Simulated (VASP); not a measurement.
# LuSc (R-3m) in VASP: single point with PBE

Aim: the single point of LuSc with PBE.

All numbers are computed with VASP 6.6.1; they aren't measurements. Logs are shortened: lines on timing, memory, paths and dates and some standing lists are left out, and cuts for length are marked.

## Step 1: The cell of the first run

It takes space group R-3m (No. 166, trigonal). The conventional cell has a = 3.355 Å, b = 3.355 Å, c = 16.337 Å, α = 90.00°, β = 90.00°, γ = 120.00°. Within 4.4 Å of Lu (site symmetry -3m) lie 6 Sc at 3.34 Å and 6 Lu at 3.36 Å. Within 4.4 Å of Sc (site symmetry -3m) lie 6 Lu at 3.34 Å and 6 Sc at 3.36 Å.

The cell was generated, and may not be a known phase.

## Step 2: Single point, PBE

The input, INCAR:

```
SYSTEM = LuSc
ALGO = Normal
EDIFF = 1E-6
ENCUT = 600
GGA = PE
GGA_COMPAT = .FALSE.
ISIF = 2
ISMEAR = 0
LASPH = .TRUE.
LCHARG = .FALSE.
LREAL = .FALSE.
LWAVE = .FALSE.
NBANDS = 25
NELM = 120
PREC = Accurate
SIGMA = 0.1
```

The input, KPOINTS:

```
k-points
0
G
  6 6 6
  0 0 0
```

The input, POSCAR:

```
LuSc
1.0
    1.6777356043      0.9686411028      5.4456530713
   -1.6777356043      0.9686411028      5.4456530713
    0.0000000000     -1.9372822056      5.4456530713
Lu Sc
1 1
Direct
    0.0000000000      0.0000000000      0.0000000000
    0.5000000000      0.5000000000      0.5000000000
```

Potentials or basis: VASP PAW PBE potentials, release 64 (Lu, Sc_sv).

On the command line:

```console
$ cat potpaw_PBE.64/Lu/POTCAR potpaw_PBE.64/Sc_sv/POTCAR > POTCAR
$ mpirun -np 1 vasp_std > vasp.out
```

OUTCAR:

```text
SYSTEM = LuSc
   EDIFF = 1E-6
   ENCUT = 600
   GGA = PE
   ISIF = 2
   ISMEAR = 0
   LASPH = .TRUE.
   LREAL = .FALSE.
   NELM = 120
   PREC = Accurate

 ion  position               nearest neighbor table
   1  0.000  0.000  0.000-   2 3.34   2 3.34   2 3.34   2 3.34   2 3.34   2 3.34
   2  0.500  0.500  0.500-   1 3.34   1 3.34   1 3.34   1 3.34   1 3.34   1 3.34

  LATTYP: Found a trigonal (rhomboedric) cell.
 ALAT       =     5.7799826744
 COS(alpha) =     0.8314906651

  Lattice vectors:

 A1 = (   1.6777356043,   0.9686411028,   5.4456530713)
 A2 = (  -1.6777356043,   0.9686411028,   5.4456530713)
 A3 = (   0.0000000000,  -1.9372822056,   5.4456530713)

Analysis of symmetry for initial positions (statically):
=====================================================================
 Subroutine PRICEL returns:
 Original cell was already a primitive cell.

 Routine SETGRP: Setting up the symmetry group for a
 trigonal (rhombohedral) supercell.

 Subroutine GETGRP returns: Found 12 space group operations
 (whereof 12 operations were pure point group operations)
 out of a pool of 12 trial point group operations.

The static configuration has the point symmetry D_3d.

Analysis of symmetry for dynamics (positions and initial velocities):
=====================================================================
 Subroutine PRICEL returns:
 Original cell was already a primitive cell.

 Routine SETGRP: Setting up the symmetry group for a
 trigonal (rhombohedral) supercell.

 Subroutine GETGRP returns: Found 12 space group operations
 (whereof 12 operations were pure point group operations)
 out of a pool of 12 trial point group operations.

The dynamic configuration has the point symmetry D_3d.

 Subroutine INISYM returns: Found 12 space group operations
 (whereof 12 operations are pure point group operations),
 and found     1 'primitive' translations

----------------------------------------------------------------------------------------

                                     Primitive cell

  volume of cell :      53.0992

  direct lattice vectors                    reciprocal lattice vectors
     1.677735604  0.968641103  5.445653071     0.298020736  0.172062352  0.061210901
    -1.677735604  0.968641103  5.445653071    -0.298020736  0.172062352  0.061210901
     0.000000000 -1.937282206  5.445653071     0.000000000 -0.344124705  0.061210901

  length of vectors
     5.779982674  5.779982674  5.779982674     0.349526232  0.349526232  0.349526232

  position of ions in fractional coordinates (direct lattice)
     0.000000000  0.000000000  0.000000000
     0.500000000  0.500000000  0.500000000

  ion indices of the primitive-cell ions
   primitive index   ion index
                 1           1
                 2           2

----------------------------------------------------------------------------------------

 KPOINTS: k-points

Automatic generation of k-mesh.
 Grid dimensions read from file:
 generate k-points for:    6    6    6

 Generating k-lattice:

  Cartesian coordinates                     Fractional coordinates (reciprocal lattice)
     0.049670123  0.028677059  0.010201817     0.166666667  0.000000000  0.000000000
    -0.049670123  0.028677059  0.010201817     0.000000000  0.166666667  0.000000000
     0.000000000 -0.057354117  0.010201817     0.000000000  0.000000000  0.166666667

  Length of vectors
     0.058254372  0.058254372  0.058254372

  Shift w.r.t. Gamma in fractional coordinates (k-lattice)
     0.000000000  0.000000000  0.000000000

 Subroutine IBZKPT returns following result:
 ===========================================

 Found     32 irreducible k-points:

 Following reciprocal coordinates:
            Coordinates               Weight
  0.000000  0.000000  0.000000      1.000000
  0.166667  0.000000  0.000000      6.000000
  0.333333  0.000000  0.000000      6.000000
  0.500000  0.000000 -0.000000      3.000000
  0.166667  0.166667  0.000000      6.000000
  0.333333  0.166667  0.000000     12.000000
[... 16 lines left out ...]
  0.500000  0.500000  0.166667      6.000000
 -0.333333  0.500000  0.166667     12.000000
 [... further k-points ...]
   k-points           NKPTS =     32   k-points in BZ     NKDIM =     32   number of bands    NBANDS=     25
   number of dos      NEDOS =    301   number of ions     NIONS =      2
   total plane-waves  NPLWV = 110592
   dimension x,y,z NGX =    48 NGY =   48 NGZ =   48
   dimension x,y,z NGXF=    96 NGYF=   96 NGZF=   96
   ions per type =               1   1
   NGX,Y,Z   is equivalent  to a cutoff of  13.81, 13.81, 13.81 a.u.
   NGXF,Y,Z  is equivalent  to a cutoff of  27.61, 27.61, 27.61 a.u.
 SYSTEM =  LuSc
   PREC   = accura    normal or accurate (medium, high low for compatibility)
   ISTART =      0    job   : 0-new  1-cont  2-samecut
   ICHARG =      2    charge: 1-file 2-atom 10-const
   ISPIN  =      1    spin polarized calculation?
   LNONCOLLINEAR =      F non collinear calculations
   LSORBIT =      F    spin-orbit coupling
   LASPH  =      T    aspherical Exc in radial PAW
   ENCUT  =  600.0 eV  44.10 Ry    6.64 a.u.  11.54 11.54 11.54*2*pi/ulx,y,z
   NELM   =    120;   NELMIN=  2; NELMDL= -5     # of ELM steps
   EDIFF  = 0.1E-05   stopping-criterion for ELM
   LREAL  =      F    real-space projection
   EDIFFG = 0.1E-04   stopping-criterion for IOM
   NSW    =      0    number of steps for IOM
   IBRION =     -1    ionic relax: 0-MD 1-quasi-New 2-CG
   NFREE  =      0    steps in history (QN), initial steepest desc. (CG)
   ISIF   =      2    stress and relaxation
   ISYM   =      2    0-nonsym 1-usesym 2-fastsym
   POTIM  = 0.5000    time-step for ionic-motion
   TEBEG  =    0.0;   TEEND  =   0.0 temperature during run
   PSTRESS=    0.0 pullay stress
   NELECT =      36.0000    total number of electrons
   NUPDOWN=      -1.0000    fix difference up-down
   EMIN   =  10.00;   EMAX   =-10.00  energy-range for DOS
   EFERMI =   0.00;   METHOD = LEGACY
   ISMEAR =     0;   SIGMA  =   0.10  broadening in eV -4-tet -1-fermi 0-gaus
   EFERMI_NEDOS =   21; number of points for ismear=-14 and -15
   IALGO  =     38    algorithm
   IMIX   =      4    mixing-type and parameters
     AMIX     =   0.40;   BMIX     =  1.00
     AMIX_MAG =   1.60;   BMIX_MAG =  1.00
  volume/ion in A,a.u.               =      26.55       179.17
  Fermi-wavevector in a.u.,A,eV,Ry     =   1.438180  2.717765 28.141753  2.068361
  Thomas-Fermi vector in A             =   2.557175
   LORBIT       =      0    0 simple, 1 ext, 2 COOP (PROOUT), +10 PAW based schemes
   GGA     = PE    functional components
   LHFCALC =     F    Hartree Fock is set to
   AEXX    =    0.0000 exact exchange contribution
   IVDW    =     0    specifies the selected vdW correction
   LEPSILON=     F    determine dielectric tensor
   LRPA    =     F    only Hartree local field effects (RPA)
 non-spin polarized calculation
 Gauss-broadening in eV      SIGMA  =   0.10
  energy-cutoff  :      600.00
  volume of cell :       53.10
 maximum number of plane-waves:      1801
 NGX is ok and might be reduce to    48

 number of electron      36.0000002 magnetization

 Free energy of the ion-electron system (eV)
  ---------------------------------------------------
  ext. energy  EPLUGINS =         0.00000000
  ---------------------------------------------------
  free energy    TOTEN  =       -10.67131952 eV

  energy without entropy =      -10.65258646  energy(sigma->0) =      -10.66195299

 E-fermi :   2.9929     XC(G=0): -10.3549

 val. band max:        2.9679376749   @ k =   0.1667   0.0000   0.0000
 cond. band min:       3.0114315871   @ k =   0.5000   0.1667   0.1667
 fundamental gap:      0.0434939122
 Fermi energy:         2.9929000983

 k-point     1 :       0.0000    0.0000    0.0000
  band No.  band energies     occupation
      1     -53.0416      2.00000
      2     -46.5777      2.00000
      3     -25.2491      2.00000
      4     -25.0827      2.00000
      5     -25.0827      2.00000
      6     -23.7026      2.00000
[... 17 lines left out ...]
     24       6.5736      0.00000
     25       6.5736      0.00000

 k-point     2 :       0.1667    0.0000    0.0000
  band No.  band energies     occupation
      1     -53.0343      2.00000
      2     -46.5708      2.00000
      3     -25.2328      2.00000
      4     -25.1407      2.00000
      5     -25.0963      2.00000
      6     -23.6938      2.00000
[... 17 lines left out ...]
     24       6.0751      0.00000
     25       7.0002      0.00000

 k-point     3 :       0.3333    0.0000    0.0000
  band No.  band energies     occupation
      1     -53.0197      2.00000
      2     -46.5569      2.00000
      3     -25.2550      2.00000
      4     -25.2002      2.00000
      5     -25.1232      2.00000
      6     -23.8483      2.00000
[... 17 lines left out ...]
     24       6.4519      0.00000
     25       7.4211      0.00000

 k-point     4 :       0.5000    0.0000   -0.0000
  band No.  band energies     occupation
      1     -53.0124      2.00000
      2     -46.5500      2.00000
      3     -25.3114      2.00000
      4     -25.1839      2.00000
      5     -25.1366      2.00000
      6     -23.9690      2.00000
[... 17 lines left out ...]
     24       6.7448      0.00000
     25       7.3814      0.00000
[... 477 lines left out ...]
 k-point    22 :      -0.1667    0.3333    0.1667
  band No.  band energies     occupation
      1     -53.0124      2.00000
      2     -46.5500      2.00000
      3     -25.2854      2.00000
      4     -25.1920      2.00000
      5     -25.1680      2.00000
      6     -23.9013      2.00000
[... 17 lines left out ...]
     24       6.8075      0.00000
     25       7.3410      0.00000

 k-point    23 :       0.5000    0.5000    0.1667
  band No.  band energies     occupation
      1     -53.0197      2.00000
      2     -46.5569      2.00000
      3     -25.2624      2.00000
      4     -25.2030      2.00000
      5     -25.1242      2.00000
      6     -23.8373      2.00000
[... 17 lines left out ...]
     24       7.3816      0.00000
     25       7.7152      0.00000

 k-point    24 :      -0.3333    0.5000    0.1667
  band No.  band energies     occupation
      1     -53.0124      2.00000
      2     -46.5500      2.00000
      3     -25.2899      2.00000
      4     -25.1938      2.00000
      5     -25.1676      2.00000
      6     -23.8938      2.00000
[... 17 lines left out ...]
     24       6.9334      0.00000
     25       7.9048      0.00000

 [... further k-points ...]
[... 5 lines left out ...]
  --------------------------------------------------------------------------------------
  -------------------------------------------------------------------------------------
  Total        0.1592177      0.1592177      0.3067297      0.0000000      0.0000000      0.0000000
  in kB        4.8041240      4.8041240      9.2550492      0.0000000      0.0000000      0.0000000
  external PRESSURE =       6.2877658 kB  Pullay stress =       0.0000000 kB

 VOLUME and BASIS-vectors are now :
 -----------------------------------------------------------------------------
  energy-cutoff  :      600.00
  volume of cell :       53.10
      direct lattice vectors                 reciprocal lattice vectors
     1.677735604  0.968641103  5.445653071     0.298020736  0.172062352  0.061210901
    -1.677735604  0.968641103  5.445653071    -0.298020736  0.172062352  0.061210901
     0.000000000 -1.937282206  5.445653071     0.000000000 -0.344124705  0.061210901

 POSITION                                       TOTAL-FORCE (eV/Angst)
 -----------------------------------------------------------------------------------
      0.00000      0.00000      0.00000         0.000000      0.000000      0.000000
      0.00000      0.00000      8.16848        -0.000000     -0.000000     -0.000000
 -----------------------------------------------------------------------------------
    total drift:                                0.000000      0.000000     -0.000000

  FREE ENERGIE OF THE ION-ELECTRON SYSTEM (eV)
  ---------------------------------------------------
  free  energy   TOTEN  =       -10.6713195241 eV

  energy  without entropy=      -10.6525864619  energy(sigma->0) =      -10.66195299
```

Run time: 2.9 min. Hardware: 1 thread of Intel Xeon 8481C, shared host; peak memory 0.36 GiB.

What came out:

| Property | Result |
| --- | --- |
| Free energy | -10.6713 eV |
| Pressure | 0.6 GPa |
| Band gap on the k mesh | zero (bands 18 and 19 overlap by 1.13 eV) |

Caveat: the k points lie up to 0.37 Å⁻¹ apart, too coarse for converged energies and pressures of a metal; spin-orbit coupling is left out, which moves the levels of the heavy elements.

The gap in the log of VASP goes by the Fermi energy; the results here count the filled bands.